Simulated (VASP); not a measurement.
# Ge8Mo3W (P4/mmm) in VASP: a series of runs

Ge8Mo3W is run at these levels: PBE; tasks: single point.

All numbers are computed with VASP 6.6.1; they aren't measurements. Logs are shortened: lines on timing, memory, paths and dates and some standing lists are left out, and cuts for length are marked.

## (1) The cell of the first run

The structure is tetragonal, space group P4/mmm (No. 123). Conventional cell: a = 4.719 Å, b = 4.719 Å, c = 8.296 Å, α = 90.00°, β = 90.00°, γ = 90.00°. Ge (site symmetry 2mm) has 9 Ge at 2.70 to 3.34 Å and 3 Mo at 2.72 to 2.80 Å and 2 W at 2.72 Å within 3.6 Å. Within 3.5 Å of Ge (site symmetry 4mm) lie 9 Ge at 2.68 to 3.34 Å and 4 Mo at 2.71 Å and 1 W at 2.81 Å. Ge (site symmetry 4mm) has 9 Ge at 2.69 to 3.34 Å and 5 Mo at 2.72 to 2.80 Å within 3.5 Å. Within 3.6 Å of Mo (site symmetry mmm) lie 10 Ge at 2.71 to 2.80 Å and 4 Mo at 3.34 Å. Mo (site symmetry 4/mmm) has 10 Ge at 2.72 to 2.80 Å and 4 W at 3.34 Å within 3.6 Å. Within 3.6 Å of W (site symmetry 4/mmm) lie 10 Ge at 2.72 to 2.81 Å and 4 Mo at 3.34 Å.

## (2) Single point, PBE

INCAR

```
ALGO     = Normal         # electronic algorithm
EDIFF    = 1E-6           # SCF threshold, eV
ENCUT    = 520            # plane-wave cutoff, eV
GGA      = PE             # functional
ISIF     = 2              # what is computed and relaxed
ISMEAR   = 0              # smearing method
LASPH    = True           # aspherical terms in the spheres
LCHARG   = False          # write CHGCAR
LREAL    = False          # projectors in reciprocal space
LWAVE    = False          # write WAVECAR
NBANDS   = 96             # bands
NELM     = 60             # most SCF steps
PREC     = Accurate       # precision mode
SIGMA    = 0.1            # smearing width, eV
```

KPOINTS

```
k-points
0
Gamma
  4 4 2
```

POSCAR

```
Ge8Mo3W
1.0
    4.7185430863      0.0000000000      0.0000000000
    0.0000000000      4.7185430863      0.0000000000
    0.0000000000      0.0000000000      8.2957085074
Ge Mo W
8 3 1
Direct
    0.0000000000      0.5000000000      0.6625947799
    0.0000000000      0.0000000000      0.1616963920
    0.5000000000      0.5000000000      0.1620801059
    0.5000000000      0.0000000000      0.6625947799
    0.0000000000      0.5000000000      0.3374052201
    0.0000000000      0.0000000000      0.8383036080
    0.5000000000      0.5000000000      0.8379198941
    0.5000000000      0.0000000000      0.3374052201
    0.0000000000      0.5000000000      0.0000000000
    0.5000000000      0.5000000000      0.5000000000
    0.5000000000      0.0000000000      0.0000000000
    0.0000000000      0.0000000000      0.5000000000
```

Potentials or basis: VASP PAW PBE potentials, release 64 (Ge_d, Mo_sv, W_sv).

Command:

```console
$ cat potpaw_PBE.64/Ge_d/POTCAR potpaw_PBE.64/Mo_sv/POTCAR potpaw_PBE.64/W_sv/POTCAR > POTCAR
$ mpirun -np 1 vasp_std > vasp.out
```

OUTCAR:

```text
EDIFF = 1E-6
   ENCUT = 520
   GGA = PE
   ISIF = 2
   ISMEAR = 0
   LASPH = True
   LREAL = False
   NELM = 60
   PREC = Accurate

 ion  position               nearest neighbor table
   1  0.000  0.500  0.663-   5 2.70  10 2.72  12 2.72  12 2.72  10 2.72   7 2.77   7 2.77   6 2.77
                             6 2.77   9 2.80
   2  0.000  0.000  0.162-   6 2.68   9 2.71  11 2.71   9 2.71  11 2.71   5 2.77   5 2.77   8 2.77
                             8 2.77  12 2.81
   3  0.500  0.500  0.162-   7 2.69   9 2.72  11 2.72  11 2.72   9 2.72   8 2.77   5 2.77   5 2.77
                             8 2.77  10 2.80
   4  0.500  0.000  0.663-   8 2.70  10 2.72  12 2.72  10 2.72  12 2.72   7 2.77   7 2.77   6 2.77
                             6 2.77  11 2.80
   5  0.000  0.500  0.337-   1 2.70  10 2.72  12 2.72  12 2.72  10 2.72   3 2.77   3 2.77   2 2.77
                             2 2.77   9 2.80
   6  0.000  0.000  0.838-   2 2.68   9 2.71  11 2.71   9 2.71  11 2.71   1 2.77   1 2.77   4 2.77
                             4 2.77  12 2.81
   7  0.500  0.500  0.838-   3 2.69   9 2.72  11 2.72  11 2.72   9 2.72   4 2.77   1 2.77   1 2.77
                             4 2.77  10 2.80
   8  0.500  0.000  0.337-   4 2.70  10 2.72  12 2.72  10 2.72  12 2.72   3 2.77   3 2.77   2 2.77
                             2 2.77  11 2.80
   9  0.000  0.500  0.000-   2 2.71   6 2.71   2 2.71   6 2.71   3 2.72   7 2.72   3 2.72   7 2.72
                             1 2.80   5 2.80  11 3.34  11 3.34  11 3.34  11 3.34
  10  0.500  0.500  0.500-   1 2.72   4 2.72   5 2.72   8 2.72   4 2.72   8 2.72   1 2.72   5 2.72
                             7 2.80   3 2.80  12 3.34  12 3.34  12 3.34  12 3.34
  11  0.500  0.000  0.000-   2 2.71   6 2.71   2 2.71   6 2.71   3 2.72   7 2.72   3 2.72   7 2.72
                             4 2.80   8 2.80   9 3.34   9 3.34   9 3.34   9 3.34
  12  0.000  0.000  0.500-   1 2.72   4 2.72   5 2.72   8 2.72   1 2.72   5 2.72   4 2.72   8 2.72
                             6 2.81   2 2.81  10 3.34  10 3.34  10 3.34  10 3.34

  LATTYP: Found a simple tetragonal cell.
 ALAT       =     4.7185430863
 C/A-ratio  =     1.7581080337

  Lattice vectors:

 A1 = (   4.7185430863,   0.0000000000,   0.0000000000)
 A2 = (   0.0000000000,   4.7185430863,   0.0000000000)
 A3 = (   0.0000000000,   0.0000000000,   8.2957085074)

Analysis of symmetry for initial positions (statically):
=====================================================================
 Subroutine PRICEL returns:
 Original cell was already a primitive cell.

 Routine SETGRP: Setting up the symmetry group for a
 simple tetragonal supercell.

 Subroutine GETGRP returns: Found 16 space group operations
 (whereof 16 operations were pure point group operations)
 out of a pool of 16 trial point group operations.

The static configuration has the point symmetry D_4h.

Analysis of symmetry for dynamics (positions and initial velocities):
=====================================================================
 Subroutine PRICEL returns:
 Original cell was already a primitive cell.

 Routine SETGRP: Setting up the symmetry group for a
 simple tetragonal supercell.

 Subroutine GETGRP returns: Found 16 space group operations
 (whereof 16 operations were pure point group operations)
 out of a pool of 16 trial point group operations.

The dynamic configuration has the point symmetry D_4h.

 Subroutine INISYM returns: Found 16 space group operations
 (whereof 16 operations are pure point group operations),
 and found     1 'primitive' translations

----------------------------------------------------------------------------------------

                                     Primitive cell

  volume of cell :     184.7010

  direct lattice vectors                    reciprocal lattice vectors
     4.718543086  0.000000000  0.000000000     0.211929823  0.000000000  0.000000000
     0.000000000  4.718543086  0.000000000     0.000000000  0.211929823  0.000000000
     0.000000000  0.000000000  8.295708507     0.000000000  0.000000000  0.120544255

  length of vectors
     4.718543086  4.718543086  8.295708507     0.211929823  0.211929823  0.120544255

  position of ions in fractional coordinates (direct lattice)
     0.000000000  0.500000000  0.662594780
     0.000000000  0.000000000  0.161696392
[... 39 lines left out ...]
     0.000000000  0.000000000  0.060272127     0.000000000  0.000000000  0.500000000

  Length of vectors
     0.052982456  0.052982456  0.060272127

  Shift w.r.t. Gamma in fractional coordinates (k-lattice)
     0.000000000  0.000000000  0.000000000

 Subroutine IBZKPT returns following result:
 ===========================================

 Found     12 irreducible k-points:

 Following reciprocal coordinates:
            Coordinates               Weight
  0.000000  0.000000  0.000000      1.000000
  0.250000  0.000000  0.000000      4.000000
  0.500000  0.000000  0.000000      2.000000
  0.250000  0.250000  0.000000      4.000000
  0.500000  0.250000  0.000000      4.000000
  0.500000  0.500000  0.000000      1.000000
  0.000000  0.000000  0.500000      1.000000
  0.250000  0.000000  0.500000      4.000000
  0.500000  0.000000  0.500000      2.000000
  0.250000  0.250000  0.500000      4.000000
  0.500000  0.250000  0.500000      4.000000
  0.500000  0.500000  0.500000      1.000000
   k-points           NKPTS =     12   k-points in BZ     NKDIM =     12   number of bands    NBANDS=     96
   number of dos      NEDOS =    301   number of ions     NIONS =     12
   total plane-waves  NPLWV =  82944
   dimension x,y,z NGX =    36 NGY =   36 NGZ =   64
   dimension x,y,z NGXF=    72 NGYF=   72 NGZF=  128
   ions per type =               8   3   1
   NGX,Y,Z   is equivalent  to a cutoff of  12.68, 12.68, 12.83 a.u.
   NGXF,Y,Z  is equivalent  to a cutoff of  25.37, 25.37, 25.65 a.u.
 SYSTEM =  unknown system
   PREC   = accura    normal or accurate (medium, high low for compatibility)
   ISTART =      0    job   : 0-new  1-cont  2-samecut
   ICHARG =      2    charge: 1-file 2-atom 10-const
   ISPIN  =      1    spin polarized calculation?
   LNONCOLLINEAR =      F non collinear calculations
   LSORBIT =      F    spin-orbit coupling
   LASPH  =      T    aspherical Exc in radial PAW
   ENCUT  =  520.0 eV  38.22 Ry    6.18 a.u.   8.77  8.77 15.42*2*pi/ulx,y,z
   NELM   =     60;   NELMIN=  2; NELMDL= -5     # of ELM steps
   EDIFF  = 0.1E-05   stopping-criterion for ELM
   LREAL  =      F    real-space projection
   EDIFFG = 0.1E-04   stopping-criterion for IOM
   NSW    =      0    number of steps for IOM
   IBRION =     -1    ionic relax: 0-MD 1-quasi-New 2-CG
   NFREE  =      0    steps in history (QN), initial steepest desc. (CG)
   ISIF   =      2    stress and relaxation
   ISYM   =      2    0-nonsym 1-usesym 2-fastsym
   POTIM  = 0.5000    time-step for ionic-motion
   TEBEG  =    0.0;   TEEND  =   0.0 temperature during run
   PSTRESS=    0.0 pullay stress
   NELECT =     168.0000    total number of electrons
   NUPDOWN=      -1.0000    fix difference up-down
   EMIN   =  10.00;   EMAX   =-10.00  energy-range for DOS
   EFERMI =   0.00;   METHOD = LEGACY
   ISMEAR =     0;   SIGMA  =   0.10  broadening in eV -4-tet -1-fermi 0-gaus
   EFERMI_NEDOS =   21; number of points for ismear=-14 and -15
   IALGO  =     38    algorithm
   IMIX   =      4    mixing-type and parameters
     AMIX     =   0.40;   BMIX     =  1.00
     AMIX_MAG =   1.60;   BMIX_MAG =  1.00
  volume/ion in A,a.u.               =      15.39       103.87
  Fermi-wavevector in a.u.,A,eV,Ry     =   1.586189  2.997462 34.232179  2.515994
  Thomas-Fermi vector in A             =   2.685538
   LORBIT       =      0    0 simple, 1 ext, 2 COOP (PROOUT), +10 PAW based schemes
   GGA     = PE    functional components
   LHFCALC =     F    Hartree Fock is set to
   AEXX    =    0.0000 exact exchange contribution
   IVDW    =     0    specifies the selected vdW correction
   LEPSILON=     F    determine dielectric tensor
   LRPA    =     F    only Hartree local field effects (RPA)
 non-spin polarized calculation
 Gauss-broadening in eV      SIGMA  =   0.10
  energy-cutoff  :      520.00
  volume of cell :      184.70
 maximum number of plane-waves:      5023
 NGX is ok and might be reduce to    36

 number of electron     168.0000119 magnetization

 Free energy of the ion-electron system (eV)
  ---------------------------------------------------
  ext. energy  EPLUGINS =         0.00000000
  ---------------------------------------------------
  free energy    TOTEN  =       -82.91641136 eV

  energy without entropy =      -82.89451308  energy(sigma->0) =      -82.90546222

 E-fermi :  10.0075     XC(G=0): -12.7654

 val. band max:        9.9826320392   @ k =   0.5000   0.5000   0.5000
 cond. band min:      10.0629796787   @ k =   0.5000   0.5000   0.5000
 fundamental gap:      0.0803476394
 Fermi energy:        10.0075456111

 k-point     1 :       0.0000    0.0000    0.0000
  band No.  band energies     occupation
      1     -63.9326      2.00000
      2     -50.8049      2.00000
      3     -50.7720      2.00000
      4     -50.7521      2.00000
      5     -28.1860      2.00000
      6     -28.1860      2.00000
[... 1177 lines left out ...]
     95      13.6031      0.00000
     96      13.7046      0.00000

------------------------ aborting loop because EDIFF is reached ----------------------------------------

  FORCE on cell =-STRESS in cart. coord.  units (eV):
  Direction    XX          YY          ZZ          XY          YZ          ZX
  --------------------------------------------------------------------------------------
  -------------------------------------------------------------------------------------
  Total        0.4223945      0.4223945      0.3735763      0.0000000      0.0000000      0.0000000
  in kB        3.6640339      3.6640339      3.2405636      0.0000000      0.0000000      0.0000000
  external PRESSURE =       3.5228771 kB  Pullay stress =       0.0000000 kB

 VOLUME and BASIS-vectors are now :
 -----------------------------------------------------------------------------
  energy-cutoff  :      520.00
  volume of cell :      184.70
      direct lattice vectors                 reciprocal lattice vectors
     4.718543086  0.000000000  0.000000000     0.211929823  0.000000000  0.000000000
     0.000000000  4.718543086  0.000000000     0.000000000  0.211929823  0.000000000
     0.000000000  0.000000000  8.295708507     0.000000000  0.000000000  0.120544255

 POSITION                                       TOTAL-FORCE (eV/Angst)
 -----------------------------------------------------------------------------------
      0.00000      2.35927      5.49669         0.000000     -0.000000      0.004799
      0.00000      0.00000      1.34139        -0.000000      0.000000      0.004589
      2.35927      2.35927      1.34457         0.000000     -0.000000      0.005618
      2.35927      0.00000      5.49669         0.000000      0.000000      0.004799
      0.00000      2.35927      2.79902        -0.000000     -0.000000     -0.004799
      0.00000      0.00000      6.95432         0.000000     -0.000000     -0.004589
      2.35927      2.35927      6.95114         0.000000      0.000000     -0.005618
      2.35927      0.00000      2.79902         0.000000      0.000000     -0.004799
      0.00000      2.35927      0.00000         0.000000     -0.000000     -0.000000
      2.35927      2.35927      4.14785         0.000000     -0.000000     -0.000000
      2.35927      0.00000      0.00000         0.000000     -0.000000     -0.000000
      0.00000      0.00000      4.14785         0.000000     -0.000000     -0.000000
 -----------------------------------------------------------------------------------
    total drift:                                0.000000      0.000000      0.000000

  FREE ENERGIE OF THE ION-ELECTRON SYSTEM (eV)
  ---------------------------------------------------
  free  energy   TOTEN  =       -82.9164113602 eV

  energy  without entropy=      -82.8945130769  energy(sigma->0) =      -82.90546222
```

Wall time 4.2 min (1 thread of Intel Xeon Platinum 8375C at 2.90GHz (Ice Lake), shared host); peak memory 0.37 GiB.

Results:

```
Free energy            : -82.9164 eV
Pressure               : 0.4 GPa
Largest force          : 0.006 eV/Å
Band gap on the k mesh : zero (bands 84 and 85 overlap by 0.09 eV)
```

Forces in eV/Å, atoms in the order of the input:
```
Ge   0.000  0.000  0.005
Ge   0.000  0.000  0.005
Ge   0.000  0.000  0.006
Ge   0.000  0.000  0.005
Ge   0.000  0.000 -0.005
Ge   0.000  0.000 -0.005
Ge   0.000  0.000 -0.006
Ge   0.000  0.000 -0.005
Mo   0.000  0.000  0.000
Mo   0.000  0.000  0.000
Mo   0.000  0.000  0.000
W    0.000  0.000  0.000
```

Caveat: the k points lie up to 0.38 Å⁻¹ apart; spin-orbit coupling is left out, which moves the levels of the heavy elements.

## (3) Single point, PBE

This run uses another cell than the first one, of 18.80 Å³/atom.

INCAR

```
PREC     = Accurate       # precision mode
ENCUT    = 520            # plane-wave cutoff, eV
EDIFF    = 1E-7           # SCF threshold, eV
ISMEAR   = 0              # smearing method
SIGMA    = 0.1            # smearing width, eV
LREAL    = False          # projectors in reciprocal space
LASPH    = True           # aspherical terms in the spheres
NELM     = 80             # most SCF steps
ALGO     = Normal         # electronic algorithm
ISIF     = 2              # what is computed and relaxed
LWAVE    = False          # write WAVECAR
LCHARG   = True           # write CHGCAR
GGA      = PE             # functional
LELF     = True           # ELF
LVHAR    = True         
NBANDS   = 96             # bands
```

KPOINTS

```
Automatic mesh
0
Gamma
  4 4 2
```

POSCAR

```
Ge8Mo3W
1.0
    5.0577613100      0.0000000000      0.0000000000
    0.0000000000      5.0577613100      0.0000000000
    0.0000000000      0.0000000000      8.8180365900
Ge Mo W
8 3 1
Direct
    0.0000000000      0.5000000000      0.6616742600
    0.0000000000      0.0000000000      0.1616742600
    0.5000000000      0.5000000000      0.1616742600
    0.5000000000      0.0000000000      0.6616742600
    0.0000000000      0.5000000000      0.3383257400
    0.0000000000      0.0000000000      0.8383257400
    0.5000000000      0.5000000000      0.8383257400
    0.5000000000      0.0000000000      0.3383257400
    0.0000000000      0.5000000000      0.0000000000
    0.5000000000      0.5000000000      0.5000000000
    0.5000000000      0.0000000000      0.0000000000
    0.0000000000      0.0000000000      0.5000000000
```

Potentials or basis: VASP PAW PBE potentials, release 64 (Ge_d, Mo_sv, W_sv).

Command:

```console
$ cat potpaw_PBE.64/Ge_d/POTCAR potpaw_PBE.64/Mo_sv/POTCAR potpaw_PBE.64/W_sv/POTCAR > POTCAR
$ mpirun -np 1 vasp_std > vasp.out
```

Run time: 6 min. Hardware: 1 thread of Intel Xeon Platinum 8375C at 2.90GHz (Ice Lake), shared host; peak memory 0.44 GiB.

Results (log left out):

```yaml
Free_energy: -79.8110 eV
Pressure: -20.3 GPa
Largest_force: 0.387 eV/Å
Band_gap_on_the_k_mesh: zero (bands 84 and 85 overlap by 0.11 eV)
```

Forces in eV/Å, atoms in the order of the input:
```
Ge   0.000  0.000 -0.374
Ge   0.000  0.000 -0.374
Ge   0.000  0.000 -0.387
Ge   0.000  0.000 -0.374
Ge   0.000  0.000  0.374
Ge   0.000  0.000  0.374
Ge   0.000  0.000  0.387
Ge   0.000  0.000  0.374
Mo   0.000  0.000  0.000
Mo   0.000  0.000  0.000
Mo   0.000  0.000  0.000
W    0.000  0.000  0.000
```

Stress tensor (GPa, compression positive):
```
-20.67   0.00   0.00
  0.00 -20.67   0.00
  0.00   0.00 -19.48
```

Levels at points of the mesh, in eV from the Fermi level:
| k point | band 80 | band 81 | band 82 | band 83 | band 84 | band 85 | band 86 | band 87 | band 88 | band 89 |
| --- | --- | --- | --- | --- | --- | --- | --- | --- | --- | --- |
| (0.00, 0.00, 0.00) | -0.83 | -0.24 | -0.24 | -0.13 | -0.13 | 0.39 | 0.48 | 1.35 | 1.41 | 1.46 |
| (0.50, 0.00, 0.00) | -1.12 | -1.06 | -0.98 | -0.29 | -0.23 | 0.51 | 0.63 | 0.88 | 1.01 | 1.24 |
| (0.50, 0.50, 0.00) | -1.56 | -0.06 | -0.06 | -0.01 | -0.01 | 1.34 | 1.34 | 1.38 | 1.51 | 1.54 |
| (0.00, 0.00, 0.50) | -1.27 | -1.24 | -1.24 | -0.42 | -0.26 | 0.03 | 0.18 | 0.39 | 0.49 | 1.41 |
| (0.50, 0.00, 0.50) | -1.33 | -1.20 | -1.20 | -1.19 | -1.18 | 0.87 | 0.89 | 0.98 | 1.09 | 1.23 |
| (0.50, 0.50, 0.50) | -1.43 | 0.04 | 0.04 | 0.09 | 0.09 | 1.37 | 1.40 | 1.40 | 1.51 | 1.68 |

Caveat: the cell stands under tension; spin-orbit coupling is left out, which moves the levels of the heavy elements.

The gap in the log of VASP goes by the Fermi energy; the results here count the filled bands.